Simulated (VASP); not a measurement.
# CdS (Fm-3m) in VASP: further runs

Runs on CdS. Level: HSE06. Tasks: single point.

All numbers are computed with VASP 6.6.1; they aren't measurements. Logs are shortened: lines on timing, memory, paths and dates and some standing lists are left out, and cuts for length are marked.

## 1. The cell of the first run

The structure is cubic, space group Fm-3m (No. 225). The conventional cell has a = 5.454 Å, b = 5.454 Å, c = 5.454 Å, α = 90.00°, β = 90.00°, γ = 90.00°. Cd (site symmetry m-3m) has 6 S at 2.73 Å within 3.6 Å. Within 3.6 Å of S (site symmetry m-3m) lie 6 Cd at 2.73 Å.

## 2. Single point, HSE06

POSCAR reads:

```
CdS
1.0
    0.0000000000      2.7267765454      2.7267765454
    2.7267765454      0.0000000000      2.7267765454
    2.7267765454      2.7267765454      0.0000000000
Cd S
1 1
Direct
    0.0000000000      0.0000000000      0.0000000000
    0.5000000000      0.5000000000      0.5000000000
```

INCAR.step1 reads:

```
SYSTEM = CdS
PREC = Accurate
ENCUT = 520
EDIFF = 1E-5
ISMEAR = 0
SIGMA = 0.01
LREAL = .FALSE.
LASPH = .TRUE.
NELM = 60
ALGO = Normal
ISIF = 2
LWAVE = .TRUE.
LCHARG = .FALSE.
GGA = PE
NBANDS = 16
```

INCAR.step2 reads:

```
SYSTEM = CdS
PREC = Accurate
ENCUT = 520
EDIFF = 1E-6
ISMEAR = 0
SIGMA = 0.01
LREAL = .FALSE.
LASPH = .TRUE.
NELM = 60
ALGO = Normal
ISIF = 2
LWAVE = .FALSE.
LCHARG = .FALSE.
GGA = PE
LHFCALC = .TRUE.
HFSCREEN = 0.2079
PRECFOCK = Normal
ISTART = 1
NBANDS = 16
```

KPOINTS reads:

```
regular mesh
0
G
  6 6 6
  0 0 0
```

Potentials or basis: VASP PAW PBE potentials, release 64 (Cd, S).

Started as:

```
$ cat potpaw_PBE.64/Cd/POTCAR potpaw_PBE.64/S/POTCAR > POTCAR
$ cp INCAR.step1 INCAR
$ mpirun -np 1 vasp_std > vasp.out
$ cp INCAR.step2 INCAR
$ mpirun -np 1 vasp_std > vasp.out
```

OUTCAR:

```text
SYSTEM = CdS
   PREC = Accurate
   ENCUT = 520
   EDIFF = 1E-6
   ISMEAR = 0
   LREAL = .FALSE.
   LASPH = .TRUE.
   NELM = 60
   ISIF = 2
   GGA = PE
   LHFCALC = .TRUE.
   HFSCREEN = 0.2079
   PRECFOCK = Normal
   ISTART = 1

 ion  position               nearest neighbor table
   1  0.000  0.000  0.000-   2 2.73   2 2.73   2 2.73   2 2.73   2 2.73   2 2.73
   2  0.500  0.500  0.500-   1 2.73   1 2.73   1 2.73   1 2.73   1 2.73   1 2.73

  LATTYP: Found a face centered cubic cell.
 ALAT       =     5.4535530908

  Lattice vectors:

 A1 = (   0.0000000000,   2.7267765454,   2.7267765454)
 A2 = (   2.7267765454,   0.0000000000,   2.7267765454)
 A3 = (   2.7267765454,   2.7267765454,   0.0000000000)

Analysis of symmetry for initial positions (statically):
=====================================================================
 Subroutine PRICEL returns:
 Original cell was already a primitive cell.

 Routine SETGRP: Setting up the symmetry group for a
 face centered cubic supercell.

 Subroutine GETGRP returns: Found 48 space group operations
 (whereof 48 operations were pure point group operations)
 out of a pool of 48 trial point group operations.

The static configuration has the point symmetry O_h .

Analysis of symmetry for dynamics (positions and initial velocities):
=====================================================================
 Subroutine PRICEL returns:
 Original cell was already a primitive cell.

 Routine SETGRP: Setting up the symmetry group for a
 face centered cubic supercell.

 Subroutine GETGRP returns: Found 48 space group operations
 (whereof 48 operations were pure point group operations)
 out of a pool of 48 trial point group operations.

The dynamic configuration has the point symmetry O_h .

 Subroutine INISYM returns: Found 48 space group operations
 (whereof 48 operations are pure point group operations),
 and found     1 'primitive' translations

----------------------------------------------------------------------------------------

                                     Primitive cell

  volume of cell :      40.5489

  direct lattice vectors                    reciprocal lattice vectors
     0.000000000  2.726776545  2.726776545    -0.183366694  0.183366694  0.183366694
     2.726776545  0.000000000  2.726776545     0.183366694 -0.183366694  0.183366694
[... 83 lines left out ...]
   ISYM   =      3    0-nonsym 1-usesym 2-fastsym
   POTIM  = 0.5000    time-step for ionic-motion
   TEBEG  =    0.0;   TEEND  =   0.0 temperature during run
   PSTRESS=    0.0 pullay stress
   NELECT =      18.0000    total number of electrons
   NUPDOWN=      -1.0000    fix difference up-down
   EMIN   =  10.00;   EMAX   =-10.00  energy-range for DOS
   EFERMI =   0.00;   METHOD = LEGACY
   ISMEAR =     0;   SIGMA  =   0.01  broadening in eV -4-tet -1-fermi 0-gaus
   EFERMI_NEDOS =   21; number of points for ismear=-14 and -15
   IALGO  =     38    algorithm
   IMIX   =      1    mixing-type and parameters
     AMIX     =   0.40;   BMIX     =  1.00
     AMIX_MAG =   1.60;   BMIX_MAG =  1.00
  volume/ion in A,a.u.               =      20.27       136.82
  Fermi-wavevector in a.u.,A,eV,Ry     =   1.248838  2.359962 21.219598  1.559596
  Thomas-Fermi vector in A             =   2.382906
   LORBIT       =      0    0 simple, 1 ext, 2 COOP (PROOUT), +10 PAW based schemes
   GGA     = PE    functional components
   LHFCALC =     T    Hartree Fock is set to
   PRECFOCK=normal    Normal, Fast or Accurate (Low or Medium for compatibility)
   ENCUT4O =  -1.0   cutoff for four orbital integrals eV
   NKREDX  =     1    reduce k-point grid by
   NKREDY  =     1    reduce k-point grid by
   NKREDZ  =     1    reduce k-point grid by
   AEXX    =    0.2500 exact exchange contribution
   HFSCREEN=    0.2079 screening length (either q_TF or 0.3 A-1)
   HFSCREENC=   0.2079 screening length for correlation (either q_TF or 0.3 A-1)
   ENCUTFOCK=  -1.0 apply spherical cutoff to Coloumb kernel
   IVDW    =     0    specifies the selected vdW correction
   LEPSILON=     F    determine dielectric tensor
   LRPA    =     F    only Hartree local field effects (RPA)
 non-spin polarized calculation
 Gauss-broadening in eV      SIGMA  =   0.01
  energy-cutoff  :      520.00
  volume of cell :       40.55
 maximum number of plane-waves:      1113
 NGX is ok and might be reduce to    30

 number of electron      18.0000003 magnetization

 Free energy of the ion-electron system (eV)
  ---------------------------------------------------
  ext. energy  EPLUGINS =         0.00000000
  ---------------------------------------------------
  free energy    TOTEN  =        -7.35005135 eV

  energy without entropy =       -7.35005135  energy(sigma->0) =       -7.35005135

 E-fermi :   2.4657     XC(G=0):  -8.6260

 val. band max:        2.3681434985   @ k =   0.5000   0.0000   0.0000
 cond. band min:       3.5954090241   @ k =   0.5000   0.5000   0.0000
 fundamental gap:      1.2272655256
 Fermi energy:         2.4657372952

 k-point     1 :       0.0000    0.0000    0.0000
  band No.  band energies     occupation
      1     -11.7448      2.00000
      2      -6.4770      2.00000
      3      -6.4770      2.00000
      4      -6.4506      2.00000
      5      -6.4506      2.00000
      6      -6.4506      2.00000
[... 281 lines left out ...]
      3      -6.5338      2.00000
      4      -6.3270      2.00000
      5      -6.1775      2.00000
      6      -5.5577      2.00000
[... 8 lines left out ...]
     15      17.7548      0.00000
     16      18.5995      0.00000

------------------------ aborting loop because EDIFF is reached ----------------------------------------

  FORCE on cell =-STRESS in cart. coord.  units (eV):
  Direction    XX          YY          ZZ          XY          YZ          ZX
  --------------------------------------------------------------------------------------
  -------------------------------------------------------------------------------------
  Total        0.0984586      0.0984586      0.0984586      0.0000000      0.0000000     -0.0000000
  in kB        3.8903211      3.8903211      3.8903211      0.0000000      0.0000000     -0.0000000
  external PRESSURE =       3.8903211 kB  Pullay stress =       0.0000000 kB

 VOLUME and BASIS-vectors are now :
 -----------------------------------------------------------------------------
  energy-cutoff  :      520.00
  volume of cell :       40.55
      direct lattice vectors                 reciprocal lattice vectors
     0.000000000  2.726776545  2.726776545    -0.183366694  0.183366694  0.183366694
     2.726776545  0.000000000  2.726776545     0.183366694 -0.183366694  0.183366694
     2.726776545  2.726776545  0.000000000     0.183366694  0.183366694 -0.183366694

 POSITION                                       TOTAL-FORCE (eV/Angst)
 -----------------------------------------------------------------------------------
      0.00000      0.00000      0.00000         0.000000     -0.000000      0.000000
      2.72678      2.72678      2.72678        -0.000000      0.000000     -0.000000
 -----------------------------------------------------------------------------------
    total drift:                                0.000004      0.000005      0.000005

  FREE ENERGIE OF THE ION-ELECTRON SYSTEM (eV)
  ---------------------------------------------------
  free  energy   TOTEN  =        -7.3500513533 eV

  energy  without entropy=       -7.3500513533  energy(sigma->0) =       -7.35005135
```

OSZICAR.step1:

```text
N       E                     dE             d eps       ncg     rms          rms(c)
DAV:   1     0.109238430677E+03    0.10924E+03   -0.94251E+03   512   0.107E+03
DAV:   2    -0.259213639867E+01   -0.11183E+03   -0.10436E+03   648   0.256E+02
DAV:   3    -0.642314803050E+01   -0.38310E+01   -0.38267E+01   624   0.498E+01
DAV:   4    -0.644037861448E+01   -0.17231E-01   -0.17229E-01   640   0.341E+00
DAV:   5    -0.644054044277E+01   -0.16183E-03   -0.16183E-03   632   0.313E-01    0.764E+00
DAV:   6    -0.588949134812E+01    0.55105E+00   -0.85089E-01   696   0.116E+01    0.638E+00
DAV:   7    -0.586338886229E+01    0.26102E-01   -0.17292E-01   600   0.297E+00    0.331E+00
DAV:   8    -0.586260571490E+01    0.78315E-03   -0.18726E-02   592   0.171E+00    0.306E-01
DAV:   9    -0.586240715951E+01    0.19856E-03   -0.16048E-03   608   0.579E-01    0.677E-02
DAV:  10    -0.586245266237E+01   -0.45503E-04   -0.18958E-04   608   0.144E-01    0.561E-02
DAV:  11    -0.586247829044E+01   -0.25628E-04   -0.40069E-05   600   0.684E-02    0.141E-02
DAV:  12    -0.586247400803E+01    0.42824E-05   -0.12768E-05   432   0.467E-02
   1 F= -.58624740E+01 E0= -.58624740E+01  d E =-.161258E-13
```

It took 53 min on 1 thread of Intel Xeon Platinum 8488C (Sapphire Rapids), shared host; peak memory 0.28 GiB.

What came out:

```yaml
Free_energy: -7.3501 eV
Pressure: 0.4 GPa
Band_gap_on_the_k_mesh: 1.23 eV (least direct gap 2.75 eV)
```

Caveat: the structure was generated, so it needn't be the stable form of CdS; the PAW data sets were made with another functional, which shifts forces and pressure a little.

## 3. Single point, HSE06 (strain +0.5%)

POSCAR reads:

```
CdS
1.0
    0.0000000000      2.7404104281      2.7404104281
    2.7404104281      0.0000000000      2.7404104281
    2.7404104281      2.7404104281      0.0000000000
Cd S
1 1
Direct
    0.0000000000      0.0000000000      0.0000000000
    0.5000000000      0.5000000000      0.5000000000
```

INCAR.step1 reads:

```
ALGO     = Normal         # electronic algorithm
EDIFF    = 1E-5           # SCF threshold, eV
ENCUT    = 520            # plane-wave cutoff, eV
GGA      = PE             # functional
ISIF     = 2              # what is computed and relaxed
ISMEAR   = 0              # smearing method
LASPH    = True           # aspherical terms in the spheres
LCHARG   = False          # write CHGCAR
LREAL    = False          # projectors in reciprocal space
LWAVE    = True           # write WAVECAR
NBANDS   = 16             # bands
NELM     = 60             # most SCF steps
PREC     = Accurate       # precision mode
SIGMA    = 0.01           # smearing width, eV
```

INCAR.step2 reads:

```
ALGO     = Normal         # electronic algorithm
EDIFF    = 1E-6           # SCF threshold, eV
ENCUT    = 520            # plane-wave cutoff, eV
GGA      = PE             # functional
HFSCREEN = 0.2079         # screening, 1/A
ISIF     = 2              # what is computed and relaxed
ISMEAR   = 0              # smearing method
ISTART   = 1            
LASPH    = True           # aspherical terms in the spheres
LCHARG   = False          # write CHGCAR
LHFCALC  = True           # exact exchange
LREAL    = False          # projectors in reciprocal space
LWAVE    = False          # write WAVECAR
NBANDS   = 16             # bands
NELM     = 60             # most SCF steps
PREC     = Accurate       # precision mode
PRECFOCK = Normal       
SIGMA    = 0.01           # smearing width, eV
```

KPOINTS reads:

```
k-points
0
Gamma
  6 6 6
```

Potentials or basis: VASP PAW PBE potentials, release 64 (Cd, S).

Started as:

```
$ cat potpaw_PBE.64/Cd/POTCAR potpaw_PBE.64/S/POTCAR > POTCAR
$ cp INCAR.step1 INCAR
$ mpirun -np 1 vasp_std > vasp.out
$ cp INCAR.step2 INCAR
$ mpirun -np 1 vasp_std > vasp.out
```

It took 47 min on 1 thread of Intel Xeon Platinum 8488C (Sapphire Rapids), shared host; peak memory 0.28 GiB.

Results (log left out):

```yaml
Free_energy: -7.3495 eV
Pressure: -0.8 GPa
Band_gap_on_the_k_mesh: 1.22 eV (least direct gap 2.64 eV)
```

Levels at points of the mesh, in eV from the valence-band top:
| k point | band 7 | band 8 | band 9 | band 10 | band 11 | band 12 |
| --- | --- | --- | --- | --- | --- | --- |
| (0.00, 0.00, 0.00) | -0.72 | -0.72 | -0.72 | 1.91 | 10.36 | 10.36 |
| (0.50, 0.00, 0.00) | -5.21 | 0.00 | 0.00 | 4.45 | 7.03 | 7.03 |
| (0.50, 0.50, 0.00) | -4.53 | -2.24 | -2.24 | 1.22 | 6.94 | 11.27 |

Caveat: the cell differs from its parent crystal (strain +0.5%); the structure was generated, so it needn't be the stable form of CdS; the PAW data sets were made with another functional, which shifts forces and pressure a little.
